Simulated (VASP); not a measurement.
# Pd (P6_3/mmc) in VASP: a series of runs

Runs on Pd. Level: PBEsol. Tasks: single point, relaxation of cell and atoms.

Program: VASP 6.6.1. These are calculated values, not measurements. Logs are shortened: lines on timing, memory, paths and dates and some standing lists are left out, and cuts for length are marked.

**1. The cell of the first run**

It takes space group P6_3/mmc (No. 194, hexagonal). The conventional cell has a = 2.612 Å, b = 2.612 Å, c = 8.611 Å, α = 90.00°, β = 90.00°, γ = 120.00°. Within 3.4 Å of Pd (site symmetry -3m) lie 12 Pd at 2.61 to 2.63 Å. Pd (site symmetry -6m2) has 12 Pd at 2.61 to 2.63 Å within 3.4 Å.

This isn't the form of Pd at room conditions, which is fcc.

**2. Single point, PBEsol**

INCAR

```
PREC = Accurate ; ENCUT = 520
EDIFF = 1E-7 ; ISMEAR = 0
SIGMA = 0.1 ; LREAL = F
LASPH = T ; NELM = 80
ALGO = Fast ; ISIF = 2
LWAVE = F ; LCHARG = F
GGA = PS ; NBANDS = 28
```

KPOINTS

```
regular mesh
0
Gamma
  18 18 6
```

POSCAR

```
Pd
1.0
    2.6119791818      0.0000000000      0.0000000000
   -1.3059895909      2.2620403256      0.0000000000
    0.0000000000      0.0000000000      8.6108023545
Pd
4
Direct
    0.0000000000      0.0000000000      0.0000000000
    0.3333333333      0.6666666667      0.2500000000
    0.0000000000      0.0000000000      0.5000000000
    0.6666666667      0.3333333333      0.7500000000
```

Potentials or basis: VASP PAW PBE potentials, release 64 (Pd).

Started as:

```
$ cat potpaw_PBE.64/Pd/POTCAR > POTCAR
$ mpirun -np 1 vasp_std > vasp.out
```

OUTCAR:

```text
PREC = Accurate
   ENCUT = 520
   EDIFF = 1E-7
   ISMEAR = 0
   LREAL = F
   LASPH = T
   NELM = 80
   ISIF = 2
   GGA = PS

 ion  position               nearest neighbor table
   1  0.000  0.000  0.000-   2 2.63   4 2.63   4 2.63   2 2.63   4 2.63   2 2.63
   2  0.333  0.667  0.250-   1 2.63   3 2.63   1 2.63   3 2.63   1 2.63   3 2.63
   3  0.000  0.000  0.500-   2 2.63   4 2.63   4 2.63   2 2.63   4 2.63   2 2.63
   4  0.667  0.333  0.750-   1 2.63   3 2.63   1 2.63   3 2.63   1 2.63   3 2.63

  LATTYP: Found a hexagonal cell.
 ALAT       =     2.6119791818
 C/A-ratio  =     3.2966581106

  Lattice vectors:

 A1 = (   2.6119791818,   0.0000000000,   0.0000000000)
 A2 = (  -1.3059895909,   2.2620403256,   0.0000000000)
 A3 = (   0.0000000000,   0.0000000000,   8.6108023545)

Analysis of symmetry for initial positions (statically):
=====================================================================
 Subroutine PRICEL returns:
 Original cell was already a primitive cell.

 Routine SETGRP: Setting up the symmetry group for a
 hexagonal supercell.

 Subroutine GETGRP returns: Found 24 space group operations
 (whereof 12 operations were pure point group operations)
 out of a pool of 24 trial point group operations.

The static configuration has the point symmetry D_3d.
 The point group associated with its full space group is D_6h.

Analysis of symmetry for dynamics (positions and initial velocities):
=====================================================================
 Subroutine PRICEL returns:
 Original cell was already a primitive cell.

 Routine SETGRP: Setting up the symmetry group for a
 hexagonal supercell.

 Subroutine GETGRP returns: Found 24 space group operations
 (whereof 12 operations were pure point group operations)
 out of a pool of 24 trial point group operations.

The dynamic configuration has the point symmetry D_3d.
 The point group associated with its full space group is D_6h.

 Subroutine INISYM returns: Found 24 space group operations
 (whereof 12 operations are pure point group operations),
 and found     1 'primitive' translations

----------------------------------------------------------------------------------------

                                     Primitive cell

  volume of cell :      50.8761

  direct lattice vectors                    reciprocal lattice vectors
     2.611979182  0.000000000  0.000000000     0.382851443  0.221039384  0.000000000
    -1.305989591  2.262040326  0.000000000     0.000000000  0.442078768  0.000000000
     0.000000000  0.000000000  8.610802355     0.000000000  0.000000000  0.116133196

  length of vectors
     2.611979182  2.611979182  8.610802355     0.442078768  0.442078768  0.116133196

  position of ions in fractional coordinates (direct lattice)
     0.000000000  0.000000000  0.000000000
     0.333333333  0.666666667  0.250000000
     0.000000000  0.000000000  0.500000000
     0.666666667  0.333333333  0.750000000

  ion indices of the primitive-cell ions
   primitive index   ion index
                 1           1
                 2           2
                 3           3
                 4           4

----------------------------------------------------------------------------------------

 KPOINTS: regular mesh

Automatic generation of k-mesh.
 Grid dimensions read from file:
 generate k-points for:   18   18    6

 Generating k-lattice:

  Cartesian coordinates                     Fractional coordinates (reciprocal lattice)
     0.021269525  0.012279966  0.000000000     0.055555556  0.000000000  0.000000000
     0.000000000  0.024559932  0.000000000     0.000000000  0.055555556  0.000000000
     0.000000000  0.000000000  0.019355533     0.000000000  0.000000000  0.166666667

  Length of vectors
     0.024559932  0.024559932  0.019355533

  Shift w.r.t. Gamma in fractional coordinates (k-lattice)
     0.000000000  0.000000000  0.000000000

 Subroutine IBZKPT returns following result:
 ===========================================

 Found    148 irreducible k-points:

 Following reciprocal coordinates:
            Coordinates               Weight
  0.000000  0.000000  0.000000      1.000000
  0.055556  0.000000  0.000000      6.000000
  0.111111  0.000000  0.000000      6.000000
  0.166667  0.000000  0.000000      6.000000
  0.222222  0.000000  0.000000      6.000000
  0.277778  0.000000  0.000000      6.000000
[... 16 lines left out ...]
  0.333333  0.111111  0.000000     12.000000
  0.388889  0.111111  0.000000     12.000000
 [... further k-points ...]
   k-points           NKPTS =    148   k-points in BZ     NKDIM =    148   number of bands    NBANDS=     28
   number of dos      NEDOS =    301   number of ions     NIONS =      4
   total plane-waves  NPLWV =  25600
   dimension x,y,z NGX =    20 NGY =   20 NGZ =   64
   dimension x,y,z NGXF=    40 NGYF=   40 NGZF=  128
   ions per type =               4
   NGX,Y,Z   is equivalent  to a cutoff of  12.73, 12.73, 12.36 a.u.
   NGXF,Y,Z  is equivalent  to a cutoff of  25.46, 25.46, 24.71 a.u.
 SYSTEM =  unknown system
   PREC   = accura    normal or accurate (medium, high low for compatibility)
   ISTART =      0    job   : 0-new  1-cont  2-samecut
   ICHARG =      2    charge: 1-file 2-atom 10-const
   ISPIN  =      1    spin polarized calculation?
   LNONCOLLINEAR =      F non collinear calculations
   LSORBIT =      F    spin-orbit coupling
   LASPH  =      T    aspherical Exc in radial PAW
   ENCUT  =  520.0 eV  38.22 Ry    6.18 a.u.   4.86  4.86 16.01*2*pi/ulx,y,z
   NELM   =     80;   NELMIN=  2; NELMDL= -5     # of ELM steps
   EDIFF  = 0.1E-06   stopping-criterion for ELM
   LREAL  =      F    real-space projection
   EDIFFG = 0.1E-05   stopping-criterion for IOM
   NSW    =      0    number of steps for IOM
   IBRION =     -1    ionic relax: 0-MD 1-quasi-New 2-CG
   NFREE  =      0    steps in history (QN), initial steepest desc. (CG)
   ISIF   =      2    stress and relaxation
   ISYM   =      2    0-nonsym 1-usesym 2-fastsym
   POTIM  = 0.5000    time-step for ionic-motion
   TEBEG  =    0.0;   TEEND  =   0.0 temperature during run
   PSTRESS=    0.0 pullay stress
   NELECT =      40.0000    total number of electrons
   NUPDOWN=      -1.0000    fix difference up-down
   EMIN   =  10.00;   EMAX   =-10.00  energy-range for DOS
   EFERMI =   0.00;   METHOD = LEGACY
   ISMEAR =     0;   SIGMA  =   0.10  broadening in eV -4-tet -1-fermi 0-gaus
   EFERMI_NEDOS =   21; number of points for ismear=-14 and -15
   IALGO  =     68    algorithm
   IMIX   =      4    mixing-type and parameters
     AMIX     =   0.40;   BMIX     =  1.00
     AMIX_MAG =   1.60;   BMIX_MAG =  1.00
  volume/ion in A,a.u.               =      12.72        85.83
  Fermi-wavevector in a.u.,A,eV,Ry     =   1.510974  2.855326 31.062670  2.283042
  Thomas-Fermi vector in A             =   2.621093
   LORBIT       =      0    0 simple, 1 ext, 2 COOP (PROOUT), +10 PAW based schemes
   GGA     = PS    functional components
   LHFCALC =     F    Hartree Fock is set to
   AEXX    =    0.0000 exact exchange contribution
   IVDW    =     0    specifies the selected vdW correction
   LEPSILON=     F    determine dielectric tensor
   LRPA    =     F    only Hartree local field effects (RPA)
 non-spin polarized calculation
 RMM-DIIS sequential band-by-band and
 Gauss-broadening in eV      SIGMA  =   0.10
  energy-cutoff  :      520.00
  volume of cell :       50.88
 maximum number of plane-waves:      1392
 NGX is ok and might be reduce to    20

 number of electron      39.9999990 magnetization

 Free energy of the ion-electron system (eV)
  ---------------------------------------------------
  ext. energy  EPLUGINS =         0.00000000
  ---------------------------------------------------
  free energy    TOTEN  =       -23.01419185 eV

  energy without entropy =      -22.97561985  energy(sigma->0) =      -22.99490585

 E-fermi :  12.3866     XC(G=0): -14.3197

 val. band max:       12.3865217898   @ k =   0.2778   0.1667   0.3333
 cond. band min:      12.3912729102   @ k =   0.4444   0.0000   0.1667
 fundamental gap:      0.0047511204
 Fermi energy:        12.3866424240

 k-point     1 :       0.0000    0.0000    0.0000
  band No.  band energies     occupation
      1       3.8903      2.00000
      2       5.6906      2.00000
      3       5.7026      2.00000
      4       5.7253      2.00000
      5       8.6459      2.00000
      6       8.6664      2.00000
[... 20 lines left out ...]
     27      28.0460      0.00000
     28      29.2197      0.00000

 k-point     2 :       0.0556    0.0000    0.0000
  band No.  band energies     occupation
      1       4.0059      2.00000
      2       5.7975      2.00000
      3       5.8114      2.00000
      4       5.8150      2.00000
      5       8.4246      2.00000
      6       8.5874      2.00000
[... 20 lines left out ...]
     27      28.1032      0.00000
     28      29.3763      0.00000

 k-point     3 :       0.1111    0.0000    0.0000
  band No.  band energies     occupation
      1       4.3408      2.00000
      2       6.0495      2.00000
      3       6.1064      2.00000
      4       6.1121      2.00000
      5       8.0516      2.00000
      6       8.3060      2.00000
[... 20 lines left out ...]
     27      28.2618      0.00000
     28      29.7409      0.00000

 k-point     4 :       0.1667    0.0000    0.0000
  band No.  band energies     occupation
      1       4.8537      2.00000
      2       6.3287      2.00000
      3       6.4916      2.00000
      4       6.5349      2.00000
      5       7.6812      2.00000
      6       7.9694      2.00000
[... 20 lines left out ...]
     27      28.4739      0.00000
     28      29.6256      0.00000

 k-point     5 :       0.2222    0.0000    0.0000
  band No.  band energies     occupation
      1       5.4505      2.00000
      2       6.4435      2.00000
      3       6.6523      2.00000
      4       6.8598      2.00000
      5       7.4633      2.00000
      6       7.6677      2.00000
[... 20 lines left out ...]
     27      28.5287      0.00000
     28      28.8003      0.00000

 k-point     6 :       0.2778    0.0000    0.0000
  band No.  band energies     occupation
      1       5.9159      2.00000
      2       6.3339      2.00000
      3       6.4435      2.00000
      4       6.8376      2.00000
      5       7.3799      2.00000
      6       7.3820      2.00000
[... 463 lines left out ...]
      5       7.4850      2.00000
      6       7.5827      2.00000
[... 20 lines left out ...]
     27      27.5162      0.00000
     28      27.5865      0.00000

 k-point    22 :       0.2778    0.1111    0.0000
  band No.  band energies     occupation
      1       6.2291      2.00000
      2       6.3154      2.00000
      3       6.4883      2.00000
      4       7.0618      2.00000
      5       7.2962      2.00000
      6       7.3546      2.00000
[... 20 lines left out ...]
     27      25.7420      0.00000
     28      25.9097      0.00000

 k-point    23 :       0.3333    0.1111    0.0000
  band No.  band energies     occupation
      1       6.0341      2.00000
      2       6.0758      2.00000
      3       6.2799      2.00000
      4       6.9859      2.00000
      5       7.1410      2.00000
      6       7.4318      2.00000
[... 20 lines left out ...]
     27      24.2101      0.00000
     28      24.5290      0.00000

 k-point    24 :       0.3889    0.1111    0.0000
  band No.  band energies     occupation
      1       5.8512      2.00000
      2       5.9637      2.00000
      3       6.1401      2.00000
      4       6.8483      2.00000
      5       7.0257      2.00000
      6       7.4117      2.00000
[... 20 lines left out ...]
     27      23.7381      0.00000
     28      24.2985      0.00000

 [... further k-points ...]

------------------------ aborting loop because EDIFF is reached ----------------------------------------

  FORCE on cell =-STRESS in cart. coord.  units (eV):
  Direction    XX          YY          ZZ          XY          YZ          ZX
  --------------------------------------------------------------------------------------
  -------------------------------------------------------------------------------------
  Total       12.5520051     12.5520051     12.5323559      0.0000000      0.0000000      0.0000000
  in kB      395.2847092    395.2847092    394.6659213      0.0000000      0.0000000      0.0000000
  external PRESSURE =     395.0784465 kB  Pullay stress =       0.0000000 kB

 VOLUME and BASIS-vectors are now :
 -----------------------------------------------------------------------------
  energy-cutoff  :      520.00
  volume of cell :       50.88
      direct lattice vectors                 reciprocal lattice vectors
     2.611979182  0.000000000  0.000000000     0.382851443  0.221039384  0.000000000
    -1.305989591  2.262040326  0.000000000     0.000000000  0.442078768  0.000000000
     0.000000000  0.000000000  8.610802355     0.000000000  0.000000000  0.116133196

 POSITION                                       TOTAL-FORCE (eV/Angst)
 -----------------------------------------------------------------------------------
      0.00000      0.00000      0.00000         0.000000      0.000000     -0.000000
     -0.00000      1.50803      2.15270        -0.000000     -0.000000     -0.000000
      0.00000      0.00000      4.30540         0.000000      0.000000     -0.000000
      1.30599      0.75401      6.45810         0.000000      0.000000      0.000000
 -----------------------------------------------------------------------------------
    total drift:                                0.000000     -0.000000      0.000000

  FREE ENERGIE OF THE ION-ELECTRON SYSTEM (eV)
  ---------------------------------------------------
  free  energy   TOTEN  =       -23.0141918508 eV

  energy  without entropy=      -22.9756198531  energy(sigma->0) =      -22.99490585
```

Wall time 2 min (1 thread of Intel Xeon Platinum 8488C (Sapphire Rapids), shared host); peak memory 0.27 GiB.

Results:

```yaml
Free_energy: -23.0142 eV
Pressure: 39.5 GPa
Band_gap_on_the_k_mesh: zero (bands 20 and 21 overlap by 1.21 eV)
```

Caveat: the cell stands under pressure; the PAW data sets were made with another functional, which shifts forces and pressure a little.

**3. Single point, PBEsol**

This run uses another cell than the first one, of 13.47 Å³/atom.

INCAR

```
PREC = Accurate
ENCUT = 520
EDIFF = 1E-6
ISMEAR = 0
SIGMA = 0.1
LREAL = False
LASPH = True
NELM = 80
ALGO = Fast
ISIF = 2
LWAVE = False
LCHARG = False
GGA = PS
NBANDS = 28
```

KPOINTS

```
Automatic mesh
0
Gamma
  18 18 6
```

POSCAR

```
Pd
1.0
    2.6615743080      0.0000000000      0.0000000000
   -1.3307871540      2.3049909648      0.0000000000
    0.0000000000      0.0000000000      8.7796625256
Pd
4
Direct
    0.0000000000      0.0000000000      0.0000000000
    0.3333333333      0.6666666667      0.2500000000
    0.0000000000      0.0000000000      0.5000000000
    0.6666666667      0.3333333333      0.7500000000
```

Potentials or basis: VASP PAW PBE potentials, release 64 (Pd).

Started as:

```
$ cat potpaw_PBE.64/Pd/POTCAR > POTCAR
$ mpirun -np 1 vasp_std > vasp.out
```

It took 2 min on 1 thread of Intel Xeon Platinum 8488C (Sapphire Rapids), shared host; peak memory 0.29 GiB.

Results (log left out):

```
Free energy            : -23.5562 eV
Pressure               : 19.6 GPa
Band gap on the k mesh : zero (bands 20 and 21 overlap by 1.10 eV)
```

Stress tensor (GPa, compression positive):
```
19.61  0.00  0.00
 0.00 19.61  0.00
 0.00  0.00 19.53
```

Levels at points of the mesh, in eV from the Fermi level:
| k point | band 16 | band 17 | band 18 | band 19 | band 20 | band 21 | band 22 | band 23 | band 24 | band 25 |
| --- | --- | --- | --- | --- | --- | --- | --- | --- | --- | --- |
| (0.00, 0.00, 0.00) | -1.77 | -1.77 | -1.24 | -1.24 | -0.82 | -0.82 | -0.14 | -0.14 | 0.60 | 7.84 |
| (0.50, 0.00, 0.00) | 0.02 | 0.10 | 0.21 | 0.23 | 0.25 | 1.21 | 2.24 | 3.95 | 4.44 | 8.61 |
| (0.00, 0.00, 0.50) | -1.51 | -1.51 | -1.51 | -1.30 | -1.30 | -0.44 | -0.44 | -0.44 | -0.44 | 10.53 |
| (0.50, 0.00, 0.50) | -0.60 | 0.03 | 0.03 | 0.21 | 0.21 | 2.52 | 2.52 | 4.00 | 4.00 | 8.75 |

Caveat: the cell stands under pressure; the PAW data sets were made with another functional, which shifts forces and pressure a little.

**4. Single point, PBEsol**

This run uses another cell than the first one, of 14.44 Å³/atom.

INCAR

```
  PREC = Accurate
  ENCUT = 520
  EDIFF = 1E-7
  ISMEAR = 0
  SIGMA = 0.1
  LREAL = F
  LASPH = T
  NELM = 100
  ALGO = Fast
  ISIF = 2
  LWAVE = F
  LCHARG = T
  GGA = PS
  LELF = T
  LVHAR = T
  NBANDS = 28
```

KPOINTS

```
regular mesh
0
Gamma
  18 18 6
```

POSCAR

```
Pd
1.0
    2.7236623594      0.0000000000      0.0000000000
   -1.3618311797      2.3587607945      0.0000000000
    0.0000000000      0.0000000000      8.9923032769
Pd
4
Direct
    0.0000000000      0.0000000000      0.0000000000
    0.3333333333      0.6666666667      0.2500000000
    0.0000000000      0.0000000000      0.5000000000
    0.6666666667      0.3333333333      0.7500000000
```

Started as:

```
$ cat potpaw_PBE.64/Pd/POTCAR > POTCAR
$ mpirun -np 1 vasp_std > vasp.out
```

Run time: 2.7 min. Hardware: 1 thread of Intel Xeon Platinum 8488C (Sapphire Rapids), shared host; peak memory 0.3 GiB.

Results (log left out):

```
Free energy            : -23.8012 eV
Pressure               : 1.6 GPa
Band gap on the k mesh : zero (bands 20 and 21 overlap by 0.97 eV)
```

Levels at points of the mesh, in eV from the Fermi level:
```
           k point  band 16  band 17  band 18  band 19  band 20  band 21  band 22  band 23  band 24  band 25
(0.00, 0.00, 0.00)    -1.57    -1.57    -1.10    -1.10    -0.73    -0.73    -0.13    -0.13     0.76     7.25
(0.50, 0.00, 0.00)     0.01     0.08     0.18     0.20     0.21     1.33     2.30     3.75     4.21     8.03
(0.00, 0.00, 0.50)    -1.34    -1.34    -1.34    -1.09    -1.09    -0.39    -0.39    -0.39    -0.39     9.91
(0.50, 0.00, 0.50)    -0.53     0.03     0.03     0.19     0.19     2.45     2.45     3.85     3.85     8.20
```

Caveat: the PAW data sets were made with another functional, which shifts forces and pressure a little.

(Continued in part 2 of 2.)
